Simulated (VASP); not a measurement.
# MnSn3 (Fm-3m) in VASP: notebook, part 3 of 3

VASP 6.6.1. The steps go on from the part before.

### 5 Single point, PBE

This run uses another cell than the first one, of 27.15 Å³/atom.

File INCAR:

```
  ALGO = Fast
  EDIFF = 1E-6
  ENCUT = 520
  GGA = PE
  ISIF = 2
  ISMEAR = 0
  LASPH = True
  LCHARG = False
  LREAL = False
  LWAVE = False
  NBANDS = 36
  NELM = 60
  PREC = Accurate
  SIGMA = 0.1
```

File KPOINTS:

```
k-points
0
Gamma
  10 10 10
```

File POSCAR:

```
MnSn3
1.0
    0.0000000000      3.7868609785      3.7868609785
    3.7868609785      0.0000000000      3.7868609785
    3.7868609785      3.7868609785      0.0000000000
Sn Mn
3 1
Direct
    0.2500000000      0.2500000000      0.2500000000
    0.7500000000      0.7500000000      0.7500000000
    0.5000000000      0.5000000000      0.5000000000
    0.0000000000      0.0000000000      0.0000000000
```

Potentials or basis: VASP PAW PBE potentials, release 64 (Sn_d, Mn_pv).

The run is started by

```
$ cat potpaw_PBE.64/Sn_d/POTCAR potpaw_PBE.64/Mn_pv/POTCAR > POTCAR
$ mpirun -np 1 vasp_std > vasp.out
```

OUTCAR:

```text
EDIFF = 1E-6
   ENCUT = 520
   GGA = PE
   ISIF = 2
   ISMEAR = 0
   LASPH = True
   LREAL = False
   NELM = 60
   PREC = Accurate

 ion  position               nearest neighbor table
   1  0.250  0.250  0.250-   4 3.28   4 3.28   4 3.28   3 3.28   4 3.28   3 3.28   3 3.28   3 3.28

   2  0.750  0.750  0.750-   3 3.28   3 3.28   3 3.28   3 3.28   4 3.28   4 3.28   4 3.28   4 3.28

   3  0.500  0.500  0.500-   1 3.28   1 3.28   1 3.28   1 3.28   2 3.28   2 3.28   2 3.28   2 3.28

   4  0.000  0.000  0.000-   2 3.28   2 3.28   2 3.28   1 3.28   2 3.28   1 3.28   1 3.28   1 3.28

  LATTYP: Found a face centered cubic cell.
 ALAT       =     7.5737219570

  Lattice vectors:

 A1 = (   0.0000000000,   3.7868609785,   3.7868609785)
 A2 = (   3.7868609785,   0.0000000000,   3.7868609785)
 A3 = (   3.7868609785,   3.7868609785,   0.0000000000)

Analysis of symmetry for initial positions (statically):
=====================================================================
 Subroutine PRICEL returns:
 Original cell was already a primitive cell.

 Routine SETGRP: Setting up the symmetry group for a
 face centered cubic supercell.

 Subroutine GETGRP returns: Found 48 space group operations
 (whereof 48 operations were pure point group operations)
 out of a pool of 48 trial point group operations.

The static configuration has the point symmetry O_h .

Analysis of symmetry for dynamics (positions and initial velocities):
=====================================================================
 Subroutine PRICEL returns:
 Original cell was already a primitive cell.

 Routine SETGRP: Setting up the symmetry group for a
 face centered cubic supercell.

 Subroutine GETGRP returns: Found 48 space group operations
 (whereof 48 operations were pure point group operations)
 out of a pool of 48 trial point group operations.

The dynamic configuration has the point symmetry O_h .

 Subroutine INISYM returns: Found 48 space group operations
 (whereof 48 operations are pure point group operations),
 and found     1 'primitive' translations

----------------------------------------------------------------------------------------

                                     Primitive cell

  volume of cell :     108.6096

  direct lattice vectors                    reciprocal lattice vectors
     0.000000000  3.786860979  3.786860979    -0.132035478  0.132035478  0.132035478
     3.786860979  0.000000000  3.786860979     0.132035478 -0.132035478  0.132035478
     3.786860979  3.786860979  0.000000000     0.132035478  0.132035478 -0.132035478

  length of vectors
     5.355430155  5.355430155  5.355430155     0.228692157  0.228692157  0.228692157

  position of ions in fractional coordinates (direct lattice)
     0.250000000  0.250000000  0.250000000
     0.750000000  0.750000000  0.750000000
     0.500000000  0.500000000  0.500000000
     0.000000000  0.000000000  0.000000000

  ion indices of the primitive-cell ions
   primitive index   ion index
[... 22 lines left out ...]

  Shift w.r.t. Gamma in fractional coordinates (k-lattice)
     0.000000000  0.000000000  0.000000000

 Subroutine IBZKPT returns following result:
 ===========================================

 Found     47 irreducible k-points:

 Following reciprocal coordinates:
            Coordinates               Weight
  0.000000  0.000000  0.000000      1.000000
  0.100000  0.000000  0.000000      8.000000
  0.200000  0.000000  0.000000      8.000000
  0.300000  0.000000  0.000000      8.000000
  0.400000  0.000000  0.000000      8.000000
  0.500000  0.000000  0.000000      4.000000
[... 16 lines left out ...]
  0.300000  0.300000  0.000000      6.000000
  0.400000  0.300000  0.000000     24.000000
 [... further k-points ...]
   k-points           NKPTS =     47   k-points in BZ     NKDIM =     47   number of bands    NBANDS=     36
   number of dos      NEDOS =    301   number of ions     NIONS =      4
   total plane-waves  NPLWV =  64000
   dimension x,y,z NGX =    40 NGY =   40 NGZ =   40
   dimension x,y,z NGXF=    80 NGYF=   80 NGZF=   80
   ions per type =               3   1
   NGX,Y,Z   is equivalent  to a cutoff of  12.42, 12.42, 12.42 a.u.
   NGXF,Y,Z  is equivalent  to a cutoff of  24.83, 24.83, 24.83 a.u.
 SYSTEM =  unknown system
   PREC   = accura    normal or accurate (medium, high low for compatibility)
   ISTART =      0    job   : 0-new  1-cont  2-samecut
   ICHARG =      2    charge: 1-file 2-atom 10-const
   ISPIN  =      1    spin polarized calculation?
   LNONCOLLINEAR =      F non collinear calculations
   LSORBIT =      F    spin-orbit coupling
   LASPH  =      T    aspherical Exc in radial PAW
   ENCUT  =  520.0 eV  38.22 Ry    6.18 a.u.   9.96  9.96  9.96*2*pi/ulx,y,z
   NELM   =     60;   NELMIN=  2; NELMDL= -5     # of ELM steps
   EDIFF  = 0.1E-05   stopping-criterion for ELM
   LREAL  =      F    real-space projection
   EDIFFG = 0.1E-04   stopping-criterion for IOM
   NSW    =      0    number of steps for IOM
   IBRION =     -1    ionic relax: 0-MD 1-quasi-New 2-CG
   NFREE  =      0    steps in history (QN), initial steepest desc. (CG)
   ISIF   =      2    stress and relaxation
   ISYM   =      2    0-nonsym 1-usesym 2-fastsym
   POTIM  = 0.5000    time-step for ionic-motion
   TEBEG  =    0.0;   TEEND  =   0.0 temperature during run
   PSTRESS=    0.0 pullay stress
   NELECT =      55.0000    total number of electrons
   NUPDOWN=      -1.0000    fix difference up-down
   EMIN   =  10.00;   EMAX   =-10.00  energy-range for DOS
   EFERMI =   0.00;   METHOD = LEGACY
   ISMEAR =     0;   SIGMA  =   0.10  broadening in eV -4-tet -1-fermi 0-gaus
   EFERMI_NEDOS =   21; number of points for ismear=-14 and -15
   IALGO  =     68    algorithm
   IMIX   =      4    mixing-type and parameters
     AMIX     =   0.40;   BMIX     =  1.00
     AMIX_MAG =   1.60;   BMIX_MAG =  1.00
  volume/ion in A,a.u.               =      27.15       183.23
  Fermi-wavevector in a.u.,A,eV,Ry     =   1.304887  2.465880 23.167063  1.702731
  Thomas-Fermi vector in A             =   2.435793
   LORBIT       =      0    0 simple, 1 ext, 2 COOP (PROOUT), +10 PAW based schemes
   GGA     = PE    functional components
   LHFCALC =     F    Hartree Fock is set to
   AEXX    =    0.0000 exact exchange contribution
   IVDW    =     0    specifies the selected vdW correction
   LEPSILON=     F    determine dielectric tensor
   LRPA    =     F    only Hartree local field effects (RPA)
 non-spin polarized calculation
 RMM-DIIS sequential band-by-band and
 Gauss-broadening in eV      SIGMA  =   0.10
  energy-cutoff  :      520.00
  volume of cell :      108.61
 maximum number of plane-waves:      2954
   NGX = 19   NGY = 19   NGZ = 19

 number of electron      54.9999997 magnetization

 Free energy of the ion-electron system (eV)
  ---------------------------------------------------
  ext. energy  EPLUGINS =         0.00000000
  ---------------------------------------------------
  free energy    TOTEN  =       -17.03221961 eV

  energy without entropy =      -16.96966639  energy(sigma->0) =      -17.00094300

 E-fermi :   6.4375     XC(G=0): -10.1032

 val. band max:        6.4356758614   @ k =  -0.4000   0.4000   0.0000
 cond. band min:       6.4389477486   @ k =   0.4000   0.3000   0.1000
 fundamental gap:      0.0032718872
 Fermi energy:         6.4375482521

 k-point     1 :       0.0000    0.0000    0.0000
  band No.  band energies     occupation
      1     -40.9427      2.00000
      2     -40.9427      2.00000
      3     -40.9427      2.00000
      4     -15.0152      2.00000
      5     -15.0152      2.00000
      6     -15.0152      2.00000
[... 925 lines left out ...]
     35      11.4115      0.00000
     36      11.7660      0.00000

 [... further k-points ...]

------------------------ aborting loop because EDIFF is reached ----------------------------------------

  FORCE on cell =-STRESS in cart. coord.  units (eV):
  Direction    XX          YY          ZZ          XY          YZ          ZX
  --------------------------------------------------------------------------------------
  -------------------------------------------------------------------------------------
  Total       -6.1833110     -6.1833110     -6.1833110      0.0000000     -0.0000000      0.0000000
  in kB      -91.2144396    -91.2144396    -91.2144396      0.0000000     -0.0000000      0.0000000
  external PRESSURE =     -91.2144396 kB  Pullay stress =       0.0000000 kB

 VOLUME and BASIS-vectors are now :
 -----------------------------------------------------------------------------
  energy-cutoff  :      520.00
  volume of cell :      108.61
      direct lattice vectors                 reciprocal lattice vectors
     0.000000000  3.786860979  3.786860979    -0.132035478  0.132035478  0.132035478
     3.786860979  0.000000000  3.786860979     0.132035478 -0.132035478  0.132035478
     3.786860979  3.786860979  0.000000000     0.132035478  0.132035478 -0.132035478

 POSITION                                       TOTAL-FORCE (eV/Angst)
 -----------------------------------------------------------------------------------
      1.89343      1.89343      1.89343         0.000000      0.000000      0.000000
      5.68029      5.68029      5.68029        -0.000000     -0.000000     -0.000000
      3.78686      3.78686      3.78686         0.000000     -0.000000      0.000000
      0.00000      0.00000      0.00000         0.000000     -0.000000      0.000000
 -----------------------------------------------------------------------------------
    total drift:                               -0.000000      0.000000      0.000000

  FREE ENERGIE OF THE ION-ELECTRON SYSTEM (eV)
  ---------------------------------------------------
  free  energy   TOTEN  =       -17.0322196070 eV

  energy  without entropy=      -16.9696663905  energy(sigma->0) =      -17.00094300
```

OSZICAR:

```text
N       E                     dE             d eps       ncg     rms          rms(c)
DAV:   1     0.579120502886E+03    0.57912E+03   -0.28239E+04  3444   0.226E+03
DAV:   2     0.568208829534E+02   -0.52230E+03   -0.51267E+03  3384   0.596E+02
DAV:   3    -0.151418879784E+02   -0.71963E+02   -0.70134E+02  3664   0.194E+02
[... 11 lines left out ...]
RMM:  15    -0.170322229085E+02    0.37742E-05   -0.10021E-04  4561   0.484E-02    0.279E-02
RMM:  16    -0.170322234001E+02   -0.49164E-06   -0.12838E-05  3379   0.194E-02    0.271E-02
RMM:  17    -0.170322262838E+02   -0.28836E-05   -0.21053E-06  2406   0.101E-02    0.349E-02
RMM:  18    -0.170322203006E+02    0.59832E-05   -0.38815E-06  3160   0.116E-02    0.942E-03
RMM:  19    -0.170322196070E+02    0.69360E-06   -0.13684E-06  2348   0.736E-03
   1 F= -.17032220E+02 E0= -.17000943E+02  d E =-.625532E-01
```

stdout:

```text
POSCAR found type information on POSCAR SnMn
 POSCAR found :  2 types and       4 ions
 scaLAPACK will be used
 LDA part: xc-table for (Slater+PW92), standard interpolation
 POSCAR, INCAR and KPOINTS ok, starting setup
 FFT: planning ... GRIDC
 FFT: planning ... GRID_SOFT
 FFT: planning ... GRID
 WAVECAR not read
 entering main loop
WARNING in EDDRMM: call to ZHEGV failed, returncode =   8  4     36
WARNING in EDDRMM: call to ZHEGV failed, returncode =   8  4     35
WARNING in EDDRMM: call to ZHEGV failed, returncode =   8  4     36
```

It took 4.8 min on 1 thread of AMD EPYC 9R14 (Zen 4), shared host; peak memory 0.3 GiB.

What came out:

| Quantity | Value |
| --- | --- |
| Free energy | -17.0322 eV |
| Pressure | -9.1 GPa |
| Band gap on the k mesh | zero (an odd number of electrons rules out a gap without spin polarisation) |

Levels at points of the mesh, in eV from the Fermi level:
```csv
k point,band 24,band 25,band 26,band 27,band 28,band 29,band 30,band 31,band 32,band 33
"(0.00, 0.00, 0.00)",-1.74,-0.60,-0.60,-0.60,-0.22,-0.22,1.22,1.22,1.22,1.79
"(0.50, 0.00, 0.00)",-1.54,-0.55,-0.55,-0.25,-0.25,0.42,0.63,0.63,2.47,3.32
"(0.50, 0.50, 0.00)",-2.23,-0.30,-0.30,-0.12,0.05,0.31,2.93,3.48,3.48,4.16
```

Caveat: the cell stands under tension; spin-orbit coupling is left out, which moves the levels of the heavy elements; the run has no spin polarisation.

### 6 The runs side by side

| cell | further INCAR settings | gap on the mesh (eV) | pressure (GPa) |
| --- | --- | --- | --- |
| a = 5.118 Å, angles 60.0°, 4 atoms | ALGO = Fast; EDIFF = 1e-07; NBANDS = 36 | none | -4.7 |
| a = 5.188 Å, angles 60.0°, 4 atoms | ALGO = Fast; EDIFF = 1e-06; NBANDS = 36 | none | -6.5 |
| a = 5.256 Å, angles 60.0°, 4 atoms | ALGO = Fast; EDIFF = 1e-06; NBANDS = 36 | none | -7.9 |
| a = 5.355 Å, angles 60.0°, 4 atoms | ALGO = Fast; EDIFF = 1e-06; NBANDS = 36 | none | -9.1 |

Alike in all rows: task single point; level PBE; potentials or basis VASP PAW PBE potentials, release 64 (Sn_d, Mn_pv); no spin polarisation; k mesh 10 × 10 × 10; cutoff (eV) 520; smearing gaussian 0.1 eV.

Caveats: the cell stands under tension; spin-orbit coupling is left out, which moves the levels of the heavy elements; the run has no spin polarisation.

Absolute energies hang on the potentials; compare differences alone.
